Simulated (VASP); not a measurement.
# Sc (Im-3m) in VASP: further runs

Aim: see how the results for Sc move with the level of theory and the settings. Levels: PBE, LDA. Tasks: single point, relaxation of cell and atoms.

All numbers are computed with VASP 6.6.1; they aren't measurements. Logs are shortened: lines on timing, memory, paths and dates and some standing lists are left out, and cuts for length are marked.

**1. The cell of the first run**

Symmetry: Im-3m, No. 229, cubic system. Conventional cell: a = 3.677 Å, b = 3.677 Å, c = 3.677 Å, α = 90.00°, β = 90.00°, γ = 90.00°. Sc (site symmetry m-3m) has 14 Sc at 3.18 to 3.68 Å within 4.2 Å.

This isn't the form of Sc at room conditions, which is hcp.

**2. Single point, PBE**

Input file INCAR:

```
SYSTEM = Sc
PREC = Accurate
ENCUT = 520
EDIFF = 1E-6
ISMEAR = -1
SIGMA = 0.05
LREAL = .False.
LASPH = .True.
NELM = 60
ALGO = Normal
ISIF = 2
LWAVE = .False.
LCHARG = .False.
GGA = PE
NBANDS = 12
```

Input file KPOINTS:

```
Automatic mesh
0
Gamma
  13 13 13
  0 0 0
```

Input file POSCAR:

```
Sc
1.0
   -1.8387250820      1.8387250820      1.8387250820
    1.8387250820     -1.8387250820      1.8387250820
    1.8387250820      1.8387250820     -1.8387250820
Sc
1
Direct
    0.0000000000      0.0000000000      0.0000000000
```

Potentials or basis: VASP PAW PBE potentials, release 64 (Sc_sv).

Run with:

```sh
$ cat potpaw_PBE.64/Sc_sv/POTCAR > POTCAR
$ mpirun -np 1 vasp_std > vasp.out
```

OUTCAR:

```text
SYSTEM = Sc
   PREC = Accurate
   ENCUT = 520
   EDIFF = 1E-6
   ISMEAR = -1
   LREAL = .False.
   LASPH = .True.
   NELM = 60
   ISIF = 2
   GGA = PE

 ion  position               nearest neighbor table
   1  0.000  0.000  0.000-

  LATTYP: Found a body centered cubic cell.
 ALAT       =     3.6774501640

  Lattice vectors:

 A1 = (  -1.8387250820,   1.8387250820,   1.8387250820)
 A2 = (   1.8387250820,  -1.8387250820,   1.8387250820)
 A3 = (   1.8387250820,   1.8387250820,  -1.8387250820)

Analysis of symmetry for initial positions (statically):
=====================================================================
 Subroutine PRICEL returns:
 Original cell was already a primitive cell.

 Routine SETGRP: Setting up the symmetry group for a
 body centered cubic supercell.

 Subroutine GETGRP returns: Found 48 space group operations
 (whereof 48 operations were pure point group operations)
 out of a pool of 48 trial point group operations.

The static configuration has the point symmetry O_h .

Analysis of symmetry for dynamics (positions and initial velocities):
=====================================================================
 Subroutine PRICEL returns:
 Original cell was already a primitive cell.

 Routine SETGRP: Setting up the symmetry group for a
 body centered cubic supercell.

 Subroutine GETGRP returns: Found 48 space group operations
 (whereof 48 operations were pure point group operations)
 out of a pool of 48 trial point group operations.

The dynamic configuration has the point symmetry O_h .

 Subroutine INISYM returns: Found 48 space group operations
 (whereof 48 operations are pure point group operations),
 and found     1 'primitive' translations

----------------------------------------------------------------------------------------

                                     Primitive cell

  volume of cell :      24.8663

  direct lattice vectors                    reciprocal lattice vectors
    -1.838725082  1.838725082  1.838725082     0.000000000  0.271927546  0.271927546
     1.838725082 -1.838725082  1.838725082     0.271927546  0.000000000  0.271927546
     1.838725082  1.838725082 -1.838725082     0.271927546  0.271927546  0.000000000

  length of vectors
     3.184765263  3.184765263  3.184765263     0.384563624  0.384563624  0.384563624

  position of ions in fractional coordinates (direct lattice)
     0.000000000  0.000000000  0.000000000

  ion indices of the primitive-cell ions
   primitive index   ion index
                 1           1

----------------------------------------------------------------------------------------

 KPOINTS: Automatic mesh

Automatic generation of k-mesh.
 Grid dimensions read from file:
 generate k-points for:   13   13   13

 Generating k-lattice:

  Cartesian coordinates                     Fractional coordinates (reciprocal lattice)
     0.000000000  0.020917504  0.020917504     0.076923077  0.000000000  0.000000000
     0.020917504  0.000000000  0.020917504     0.000000000  0.076923077  0.000000000
     0.020917504  0.020917504  0.000000000     0.000000000  0.000000000  0.076923077

  Length of vectors
     0.029581817  0.029581817  0.029581817

  Shift w.r.t. Gamma in fractional coordinates (k-lattice)
     0.000000000  0.000000000  0.000000000

 Subroutine IBZKPT returns following result:
 ===========================================

 Found     84 irreducible k-points:

 Following reciprocal coordinates:
            Coordinates               Weight
  0.000000  0.000000  0.000000      1.000000
  0.076923  0.000000  0.000000     12.000000
  0.153846  0.000000  0.000000     12.000000
  0.230769  0.000000  0.000000     12.000000
  0.307692  0.000000  0.000000     12.000000
  0.384615  0.000000  0.000000     12.000000
[... 16 lines left out ...]
  0.153846  0.076923  0.076923     24.000000
  0.230769  0.076923  0.076923     24.000000
 [... further k-points ...]
   k-points           NKPTS =     84   k-points in BZ     NKDIM =     84   number of bands    NBANDS=     12
   number of dos      NEDOS =    301   number of ions     NIONS =      1
   total plane-waves  NPLWV =  13824
   dimension x,y,z NGX =    24 NGY =   24 NGZ =   24
   dimension x,y,z NGXF=    48 NGYF=   48 NGZF=   48
   ions per type =               1
   NGX,Y,Z   is equivalent  to a cutoff of  12.53, 12.53, 12.53 a.u.
   NGXF,Y,Z  is equivalent  to a cutoff of  25.06, 25.06, 25.06 a.u.
 SYSTEM =  Sc
   PREC   = accura    normal or accurate (medium, high low for compatibility)
   ISTART =      0    job   : 0-new  1-cont  2-samecut
   ICHARG =      2    charge: 1-file 2-atom 10-const
   ISPIN  =      1    spin polarized calculation?
   LNONCOLLINEAR =      F non collinear calculations
   LSORBIT =      F    spin-orbit coupling
   LASPH  =      T    aspherical Exc in radial PAW
   ENCUT  =  520.0 eV  38.22 Ry    6.18 a.u.   5.92  5.92  5.92*2*pi/ulx,y,z
   NELM   =     60;   NELMIN=  2; NELMDL= -5     # of ELM steps
   EDIFF  = 0.1E-05   stopping-criterion for ELM
   LREAL  =      F    real-space projection
   EDIFFG = 0.1E-04   stopping-criterion for IOM
   NSW    =      0    number of steps for IOM
   IBRION =     -1    ionic relax: 0-MD 1-quasi-New 2-CG
   NFREE  =      0    steps in history (QN), initial steepest desc. (CG)
   ISIF   =      2    stress and relaxation
   ISYM   =      2    0-nonsym 1-usesym 2-fastsym
   POTIM  = 0.5000    time-step for ionic-motion
   TEBEG  =    0.0;   TEEND  =   0.0 temperature during run
   PSTRESS=    0.0 pullay stress
   NELECT =      11.0000    total number of electrons
   NUPDOWN=      -1.0000    fix difference up-down
   EMIN   =  10.00;   EMAX   =-10.00  energy-range for DOS
   EFERMI =   0.00;   METHOD = LEGACY
   ISMEAR =    -1;   SIGMA  =   0.05  broadening in eV -4-tet -1-fermi 0-gaus
   EFERMI_NEDOS =   21; number of points for ismear=-14 and -15
   IALGO  =     38    algorithm
   IMIX   =      4    mixing-type and parameters
     AMIX     =   0.40;   BMIX     =  1.00
     AMIX_MAG =   1.60;   BMIX_MAG =  1.00
  volume/ion in A,a.u.               =      24.87       167.81
  Fermi-wavevector in a.u.,A,eV,Ry     =   1.247390  2.357225 21.170418  1.555982
  Thomas-Fermi vector in A             =   2.381524
   LORBIT       =      0    0 simple, 1 ext, 2 COOP (PROOUT), +10 PAW based schemes
   GGA     = PE    functional components
   LHFCALC =     F    Hartree Fock is set to
   AEXX    =    0.0000 exact exchange contribution
   IVDW    =     0    specifies the selected vdW correction
   LEPSILON=     F    determine dielectric tensor
   LRPA    =     F    only Hartree local field effects (RPA)
 non-spin polarized calculation
  energy-cutoff  :      520.00
  volume of cell :       24.87
 maximum number of plane-waves:       682
   NGX = 11   NGY = 11   NGZ = 11

 number of electron      11.0000001 magnetization

 Free energy of the ion-electron system (eV)
  ---------------------------------------------------
  ext. energy  EPLUGINS =         0.00000000
  ---------------------------------------------------
  free energy    TOTEN  =        -6.15532551 eV

  energy without entropy =       -6.13410235  energy(sigma->0) =       -6.14471393

 E-fermi :   3.7427     XC(G=0):  -9.8474

 val. band max:        3.7298189051   @ k =   0.3077   0.2308   0.0769
 cond. band min:       3.7440430857   @ k =   0.3077   0.1538   0.0769
 fundamental gap:      0.0142241806
 Fermi energy:         3.7427282361

 k-point     1 :       0.0000    0.0000    0.0000
  band No.  band energies     occupation
      1     -45.8754      2.00000
      2     -24.2881      2.00000
      3     -24.2881      2.00000
      4     -24.2881      2.00000
      5      -1.4792      2.00000
      6       5.1787      0.00000
      7       5.1787      0.00000
      8       5.1787      0.00000
      9       6.5683      0.00000
     10       6.5683      0.00000
     11      17.7889      0.00000
     12      17.7889      0.00000

 k-point     2 :       0.0769    0.0000    0.0000
  band No.  band energies     occupation
      1     -45.8719      2.00000
      2     -24.3106      2.00000
      3     -24.2952      2.00000
      4     -24.2881      2.00000
      5      -1.3221      2.00000
      6       5.1014      0.00000
      7       5.1481      0.00000
      8       5.2939      0.00000
      9       6.4801      0.00000
     10       6.5729      0.00000
     11      17.5128      0.00000
     12      17.7547      0.00000

 k-point     3 :       0.1538    0.0000    0.0000
  band No.  band energies     occupation
      1     -45.8622      2.00000
      2     -24.3727      2.00000
      3     -24.3149      2.00000
      4     -24.2883      2.00000
      5      -0.8670      2.00000
      6       4.8956      0.00000
      7       4.9970      0.00000
      8       5.6282      0.00000
      9       6.3360      0.00000
     10       6.5924      0.00000
     11      16.5740      0.00000
     12      17.3866      0.00000

 k-point     4 :       0.2308    0.0000    0.0000
  band No.  band energies     occupation
      1     -45.8486      2.00000
      2     -24.4590      2.00000
      3     -24.3425      2.00000
      4     -24.2886      2.00000
      5      -0.1653      2.00000
      6       4.6245      0.00000
      7       4.6715      0.00000
      8       6.1452      0.00000
      9       6.3214      0.00000
     10       6.6381      0.00000
     11      15.0150      0.00000
     12      16.5173      0.00000

 k-point     5 :       0.3077    0.0000    0.0000
  band No.  band energies     occupation
      1     -45.8342      2.00000
      2     -24.5491      2.00000
      3     -24.3717      2.00000
      4     -24.2890      2.00000
      5       0.6787      2.00000
      6       4.3114      0.00002
      7       4.3573      0.00001
      8       6.4182      0.00000
      9       6.7122      0.00000
     10       6.7736      0.00000
     11      13.2543      0.00000
     12      15.5468      0.00000
[... 228 lines left out ...]
      1     -45.8075      2.00000
      2     -24.5772      2.00000
      3     -24.5181      2.00000
      4     -24.3346      2.00000
      5       3.1371      1.99999
      6       3.4797      1.98967
      7       3.7168      1.25325
      8       6.6492      0.00000
      9       6.8276      0.00000
     10       9.5073      0.00000
     11      10.6610      0.00000
     12      10.8159      0.00000

 k-point    22 :       0.0769    0.0769    0.0769
  band No.  band energies     occupation
      1     -45.8566      2.00000
      2     -24.4157      2.00000
      3     -24.3041      2.00000
      4     -24.3041      2.00000
      5      -0.5747      2.00000
      6       4.7609      0.00000
      7       4.7609      0.00000
      8       5.9534      0.00000
      9       6.4773      0.00000
     10       6.4773      0.00000
     11      16.4671      0.00000
     12      16.4671      0.00000

 k-point    23 :       0.1538    0.0769    0.0769
  band No.  band energies     occupation
      1     -45.8444      2.00000
      2     -24.4884      2.00000
      3     -24.3330      2.00000
      4     -24.3058      2.00000
      5       0.1104      2.00000
      6       4.4540      0.00000
      7       4.4676      0.00000
      8       6.4279      0.00000
      9       6.5149      0.00000
     10       6.6096      0.00000
     11      15.0620      0.00000
     12      15.7089      0.00000

 k-point    24 :       0.2308    0.0769    0.0769
  band No.  band energies     occupation
      1     -45.8313      2.00000
      2     -24.5583      2.00000
      3     -24.3700      2.00000
      4     -24.3077      2.00000
      5       0.9447      2.00000
      6       4.1320      0.00083
      7       4.2083      0.00018
      8       6.4888      0.00000
      9       6.7229      0.00000
     10       7.1558      0.00000
     11      13.3043      0.00000
     12      14.9252      0.00000

 [... further k-points ...]

------------------------ aborting loop because EDIFF is reached ----------------------------------------

  FORCE on cell =-STRESS in cart. coord.  units (eV):
  Direction    XX          YY          ZZ          XY          YZ          ZX
  --------------------------------------------------------------------------------------
  -------------------------------------------------------------------------------------
  Total        0.0040972      0.0040972      0.0040972     -0.0000000      0.0000000     -0.0000000
  in kB        0.2639880      0.2639880      0.2639880     -0.0000000      0.0000000     -0.0000000
  external PRESSURE =       0.2639880 kB  Pullay stress =       0.0000000 kB

 VOLUME and BASIS-vectors are now :
 -----------------------------------------------------------------------------
  energy-cutoff  :      520.00
  volume of cell :       24.87
      direct lattice vectors                 reciprocal lattice vectors
    -1.838725082  1.838725082  1.838725082     0.000000000  0.271927546  0.271927546
     1.838725082 -1.838725082  1.838725082     0.271927546  0.000000000  0.271927546
     1.838725082  1.838725082 -1.838725082     0.271927546  0.271927546  0.000000000

 POSITION                                       TOTAL-FORCE (eV/Angst)
 -----------------------------------------------------------------------------------
      0.00000      0.00000      0.00000         0.000000      0.000000     -0.000000
 -----------------------------------------------------------------------------------
    total drift:                               -0.000000     -0.000000      0.000000

  FREE ENERGIE OF THE ION-ELECTRON SYSTEM (eV)
  ---------------------------------------------------
  free  energy   TOTEN  =        -6.1553255068 eV

  energy  without entropy=       -6.1341023546  energy(sigma->0) =       -6.14471393
```

Wall time 20 s (1 thread of AMD EPYC 7R13 (Zen 3), shared host); peak memory 0.12 GiB.

What came out:

* Free energy: -6.1553 eV
* Pressure: 0.0 GPa
* Band gap on the k mesh: zero (an odd number of electrons rules out a gap without spin polarisation)

Levels at points of the mesh, in eV from the Fermi level:
```tsv
k point	band 3	band 4	band 5	band 6	band 7	band 8
(0.00, 0.00, 0.00)	-28.03	-28.03	-5.22	1.44	1.44	1.44
```

**3. Single point, LDA**

Input file INCAR:

```
ALGO = Normal ; EDIFF = 1E-6
ENCUT = 520 ; ISIF = 2
ISMEAR = -1 ; LASPH = T
LCHARG = F ; LREAL = F
LWAVE = F ; NBANDS = 12
NELM = 60 ; PREC = Accurate
SIGMA = 0.05
```

Input file KPOINTS:

```
k-points
0
Gamma
  13 13 13
```

POSCAR is that of step 2.

Potentials or basis: VASP PAW LDA potentials, release 64 (Sc_sv).

Run with:

```sh
$ cat potpaw_LDA.64/Sc_sv/POTCAR > POTCAR
$ mpirun -np 1 vasp_std > vasp.out
```

Run time: 21 s. Hardware: 1 thread of AMD EPYC 7R13 (Zen 3), shared host; peak memory 0.11 GiB.

The run converged. Its results:

* Free energy: -6.5818 eV
* Pressure: -4.6 GPa
* Band gap on the k mesh: zero (an odd number of electrons rules out a gap without spin polarisation)

Levels at points of the mesh, in eV from the Fermi level:
```csv
k point,band 1,band 2,band 3,band 4,band 5,band 6,band 7,band 8,band 9,band 10
"(0.00, 0.00, 0.00)",-48.99,-27.74,-27.74,-27.74,-5.17,1.37,1.37,1.37,2.80,2.80
```

Caveat: the cell stands under tension.

(Part 1 of 2 ends here.)
